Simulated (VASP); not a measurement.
# SiGe7 (R-3m) in VASP: single point with PBE

Aim: the single point of SiGe7 with PBE.

Everything below comes from runs of VASP 6.6.1. Logs are shortened: lines on timing, memory, paths and dates and some standing lists are left out, and cuts for length are marked.

## Step 1: The cell of the first run

Symmetry: R-3m, No. 166, trigonal system. Conventional cell: a = 8.091 Å, b = 8.091 Å, c = 19.812 Å, α = 90.00°, β = 90.00°, γ = 120.00°. Si (site symmetry 3m) has 1 Si at 2.41 Å and 3 Ge at 2.46 Å within 3.2 Å. Ge (site symmetry m) has 4 Ge at 2.47 to 2.49 Å within 3.3 Å. Within 3.2 Å of Ge (site symmetry m) lie 1 Si at 2.46 Å and 3 Ge at 2.49 to 2.50 Å. Ge (site symmetry 3m) has 4 Ge at 2.48 Å within 3.3 Å.

## Step 2: Single point, PBE

Contents of INCAR:

```
SYSTEM = SiGe7
PREC = Accurate
ENCUT = 520
EDIFF = 1E-7
ISMEAR = 0
SIGMA = 0.2
LREAL = Auto
LASPH = .True.
NELM = 80
ALGO = Normal
ISIF = 2
LWAVE = .False.
LCHARG = .False.
GGA = PE
NBANDS = 116
```

Contents of KPOINTS:

```
regular mesh
0
Gamma
  3 3 3
  0 0 0
```

Contents of POSCAR:

```
SiGe7
1.0
    4.0455542507      2.3357018357      6.6040311714
   -4.0455542507      2.3357018357      6.6040311714
    0.0000000000     -4.6714036713      6.6040311714
Si Ge
2 14
Direct
    0.9392000236      0.9392000236      0.9392000236
    0.0607999764      0.0607999764      0.0607999764
    0.9374638724      0.4375954803      0.4375954803
    0.0610468598      0.0610468598      0.5673129158
    0.5625458133      0.5625458133      0.5625458133
    0.4375954803      0.9374638724      0.4375954803
    0.4375954803      0.4375954803      0.9374638724
    0.5673129158      0.0610468598      0.0610468598
    0.0610468598      0.5673129158      0.0610468598
    0.0625361276      0.5624045197      0.5624045197
    0.9389531402      0.4326870842      0.9389531402
    0.4374541867      0.4374541867      0.4374541867
    0.5624045197      0.5624045197      0.0625361276
    0.9389531402      0.9389531402      0.4326870842
    0.5624045197      0.0625361276      0.5624045197
    0.4326870842      0.9389531402      0.9389531402
```

Potentials or basis: VASP PAW PBE potentials, release 64 (Si, Ge_d).

Run with:

```console
$ cat potpaw_PBE.64/Si/POTCAR potpaw_PBE.64/Ge_d/POTCAR > POTCAR
$ mpirun -np 1 vasp_std > vasp.out
```

OUTCAR:

```text
SYSTEM = SiGe7
   PREC = Accurate
   ENCUT = 520
   EDIFF = 1E-7
   ISMEAR = 0
   LREAL = Auto
   LASPH = .True.
   NELM = 80
   ISIF = 2
   GGA = PE

 ion  position               nearest neighbor table
   1  0.939  0.939  0.939-   2 2.41   4 2.46   8 2.46   9 2.46
   2  0.061  0.061  0.061-   1 2.41  14 2.46  11 2.46  16 2.46
   3  0.937  0.438  0.438-  10 2.47   5 2.48   9 2.49   4 2.49
   4  0.061  0.061  0.567-   1 2.46   3 2.49   6 2.49  14 2.50
   5  0.563  0.563  0.563-   7 2.48   6 2.48   3 2.48  12 2.48
   6  0.438  0.937  0.438-  15 2.47   5 2.48   8 2.49   4 2.49
[... 8 lines left out ...]
  15  0.562  0.063  0.562-   6 2.47  12 2.48  16 2.49  14 2.49
  16  0.433  0.939  0.939-   2 2.46  15 2.49  13 2.49   8 2.50

  LATTYP: Found a trigonal (rhomboedric) cell.
 ALAT       =     8.0892051509
 COS(alpha) =     0.4997646772

  Lattice vectors:

 A1 = (   4.0455542507,   2.3357018357,   6.6040311714)
 A2 = (  -4.0455542507,   2.3357018357,   6.6040311714)
 A3 = (   0.0000000000,  -4.6714036713,   6.6040311714)

Analysis of symmetry for initial positions (statically):
=====================================================================
 Subroutine PRICEL returns:
 Original cell was already a primitive cell.

 Routine SETGRP: Setting up the symmetry group for a
 trigonal (rhombohedral) supercell.

 Subroutine GETGRP returns: Found 12 space group operations
 (whereof 12 operations were pure point group operations)
 out of a pool of 12 trial point group operations.

The static configuration has the point symmetry D_3d.

Analysis of symmetry for dynamics (positions and initial velocities):
=====================================================================
 Subroutine PRICEL returns:
 Original cell was already a primitive cell.

 Routine SETGRP: Setting up the symmetry group for a
 trigonal (rhombohedral) supercell.

 Subroutine GETGRP returns: Found 12 space group operations
 (whereof 12 operations were pure point group operations)
 out of a pool of 12 trial point group operations.

The dynamic configuration has the point symmetry D_3d.

 Subroutine INISYM returns: Found 12 space group operations
 (whereof 12 operations are pure point group operations),
 and found     1 'primitive' translations

----------------------------------------------------------------------------------------
[... 105 lines left out ...]
   NSW    =      0    number of steps for IOM
   IBRION =     -1    ionic relax: 0-MD 1-quasi-New 2-CG
   NFREE  =      0    steps in history (QN), initial steepest desc. (CG)
   ISIF   =      2    stress and relaxation
   ISYM   =      2    0-nonsym 1-usesym 2-fastsym
   POTIM  = 0.5000    time-step for ionic-motion
   TEBEG  =    0.0;   TEEND  =   0.0 temperature during run
   PSTRESS=    0.0 pullay stress
   NELECT =     204.0000    total number of electrons
   NUPDOWN=      -1.0000    fix difference up-down
   EMIN   =  10.00;   EMAX   =-10.00  energy-range for DOS
   EFERMI =   0.00;   METHOD = LEGACY
   ISMEAR =     0;   SIGMA  =   0.20  broadening in eV -4-tet -1-fermi 0-gaus
   EFERMI_NEDOS =   21; number of points for ismear=-14 and -15
   IALGO  =     38    algorithm
   IMIX   =      4    mixing-type and parameters
     AMIX     =   0.40;   BMIX     =  1.00
     AMIX_MAG =   1.60;   BMIX_MAG =  1.00
  volume/ion in A,a.u.               =      23.40       157.92
  Fermi-wavevector in a.u.,A,eV,Ry     =   1.337107  2.526767 24.325260  1.787856
  Thomas-Fermi vector in A             =   2.465682
   LORBIT       =      0    0 simple, 1 ext, 2 COOP (PROOUT), +10 PAW based schemes
   GGA     = PE    functional components
   LHFCALC =     F    Hartree Fock is set to
   AEXX    =    0.0000 exact exchange contribution
   IVDW    =     0    specifies the selected vdW correction
   LEPSILON=     F    determine dielectric tensor
   LRPA    =     F    only Hartree local field effects (RPA)
 non-spin polarized calculation
 Gauss-broadening in eV      SIGMA  =   0.20
  energy-cutoff  :      520.00
  volume of cell :      374.42
 maximum number of plane-waves:     10104
   NGX = 31   NGY = 31   NGZ = 31

 number of electron     203.9999985 magnetization

 Free energy of the ion-electron system (eV)
  ---------------------------------------------------
  ext. energy  EPLUGINS =         0.00000000
  ---------------------------------------------------
  free energy    TOTEN  =       -73.64834216 eV

  energy without entropy =      -73.62231066  energy(sigma->0) =      -73.63532641

 E-fermi :   4.6463     XC(G=0):  -9.6431

 val. band max:        4.6410596734   @ k =   0.0000   0.0000   0.0000
 cond. band min:       4.7082374569   @ k =   0.0000   0.0000   0.0000
 fundamental gap:      0.0671777835
 Fermi energy:         4.6463416512

 k-point     1 :       0.0000    0.0000    0.0000
  band No.  band energies     occupation
      1     -20.0743      2.00000
      2     -20.0723      2.00000
      3     -20.0723      2.00000
      4     -20.0668      2.00000
      5     -20.0664      2.00000
      6     -20.0646      2.00000
[... 691 lines left out ...]
    113       7.7625      0.00000
    114       7.9179      0.00000
 [bands above 114 left out]

------------------------ aborting loop because EDIFF is reached ----------------------------------------

  FORCE on cell =-STRESS in cart. coord.  units (eV):
  Direction    XX          YY          ZZ          XY          YZ          ZX
  --------------------------------------------------------------------------------------
  -------------------------------------------------------------------------------------
  Total       -0.1218154     -0.1218154      0.0151236      0.0000000      0.0000000     -0.0000000
  in kB       -0.5212633     -0.5212633      0.0647156      0.0000000      0.0000000     -0.0000000
  external PRESSURE =      -0.3259370 kB  Pullay stress =       0.0000000 kB

 VOLUME and BASIS-vectors are now :
 -----------------------------------------------------------------------------
  energy-cutoff  :      520.00
  volume of cell :      374.42
      direct lattice vectors                 reciprocal lattice vectors
     4.045554251  2.335701836  6.604031171     0.123592460  0.071356140  0.050474222
    -4.045554251  2.335701836  6.604031171    -0.123592460  0.071356140  0.050474222
     0.000000000 -4.671403671  6.604031171     0.000000000 -0.142712280  0.050474222

 POSITION                                       TOTAL-FORCE (eV/Angst)
 -----------------------------------------------------------------------------------
      0.00000      0.00000     18.60752         0.000000     -0.000000     -0.017609
      0.00000      0.00000      1.20457         0.000000      0.000000      0.017609
      2.02224      1.16754     11.97083         0.014044      0.008108     -0.004074
      0.00000     -2.36497      4.55286         0.000000     -0.022636     -0.008742
      0.00000      0.00000     11.14521         0.000000      0.000000      0.002070
     -2.02224      1.16754     11.97083        -0.014044      0.008108     -0.004074
[... 8 lines left out ...]
      2.02224     -1.16754      7.84126         0.014044     -0.008108      0.004074
     -2.04813     -1.18249     15.25923        -0.019603     -0.011318      0.008742
 -----------------------------------------------------------------------------------
    total drift:                               -0.000000      0.000000     -0.000000

  FREE ENERGIE OF THE ION-ELECTRON SYSTEM (eV)
  ---------------------------------------------------
  free  energy   TOTEN  =       -73.6483421575 eV

  energy  without entropy=      -73.6223106605  energy(sigma->0) =      -73.63532641
```

OSZICAR:

```text
N       E                     dE             d eps       ncg     rms          rms(c)
DAV:   1     0.313249524107E+04    0.31325E+04   -0.87949E+04  1652   0.459E+03
DAV:   2     0.623454692258E+03   -0.25090E+04   -0.24447E+04  1392   0.125E+03
DAV:   3     0.141590205483E+02   -0.60930E+03   -0.58596E+03  1440   0.301E+02
DAV:   4    -0.695990931235E+02   -0.83758E+02   -0.80989E+02  1576   0.112E+02
DAV:   5    -0.741802090404E+02   -0.45811E+01   -0.44991E+01  1576   0.277E+01    0.944E+00
DAV:   6    -0.738525462111E+02    0.32766E+00   -0.15471E+00  2072   0.619E+00    0.535E+00
DAV:   7    -0.736278964924E+02    0.22465E+00   -0.52472E-01  1552   0.663E+00    0.528E-01
DAV:   8    -0.736408890796E+02   -0.12993E-01   -0.82404E-02  1672   0.682E+00    0.313E-01
DAV:   9    -0.736463402561E+02   -0.54512E-02   -0.22032E-02  1864   0.139E+00    0.170E-01
DAV:  10    -0.736480348493E+02   -0.16946E-02   -0.54816E-03  1496   0.604E-01    0.672E-02
DAV:  11    -0.736482331865E+02   -0.19834E-03   -0.76299E-04  1656   0.968E-01    0.305E-02
DAV:  12    -0.736483249360E+02   -0.91749E-04   -0.25231E-04  2320   0.158E-01    0.109E-02
DAV:  13    -0.736483346937E+02   -0.97576E-05   -0.57789E-05  1784   0.112E-01    0.526E-03
DAV:  14    -0.736483415167E+02   -0.68230E-05   -0.60159E-05  1544   0.110E-01    0.372E-03
DAV:  15    -0.736483418022E+02   -0.28549E-06   -0.58989E-06  1584   0.922E-02    0.106E-03
DAV:  16    -0.736483419170E+02   -0.11477E-06   -0.20157E-06  1736   0.251E-02    0.113E-03
DAV:  17    -0.736483421248E+02   -0.20786E-06   -0.27569E-06  1256   0.220E-02    0.653E-04
DAV:  18    -0.736483421575E+02   -0.32698E-07   -0.28359E-07  1172   0.128E-02
   1 F= -.73648342E+02 E0= -.73635326E+02  d E =-.260315E-01
```

Run time: 12 min. Hardware: 1 thread of Intel Xeon Platinum 8124M at 3.00GHz (Skylake/Cascade Lake), shared host; peak memory 0.56 GiB.

What came out:

* Free energy: -73.6483 eV
* Pressure: 0.0 GPa
* Largest force: 0.024 eV/Å
* Band gap on the k mesh: zero (filled and empty bands touch)

Forces on the atoms (eV/Å):
```
Si   0.000  0.000 -0.018
Si   0.000  0.000  0.018
Ge   0.014  0.008 -0.004
Ge   0.000 -0.023 -0.009
Ge   0.000  0.000  0.002
Ge  -0.014  0.008 -0.004
Ge   0.000 -0.016 -0.004
Ge   0.020  0.011 -0.009
Ge  -0.020  0.011 -0.009
Ge  -0.014 -0.008  0.004
Ge   0.020 -0.011  0.009
Ge   0.000  0.000 -0.002
Ge   0.000  0.016  0.004
Ge   0.000  0.023  0.009
Ge   0.014 -0.008  0.004
Ge  -0.020 -0.011  0.009
```

Levels at points of the mesh, in eV from the Fermi level:
```
           k point  band 99  band 100  band 101  band 102  band 103  band 104  band 105  band 106
(0.00, 0.00, 0.00)    -1.22     -0.08     -0.01     -0.01     -0.01      0.06      0.06      0.20
```

Caveat: semilocal functionals underestimate gaps, and a narrow one can read as zero.

The gap in the log of VASP goes by the Fermi energy; the results here count the filled bands.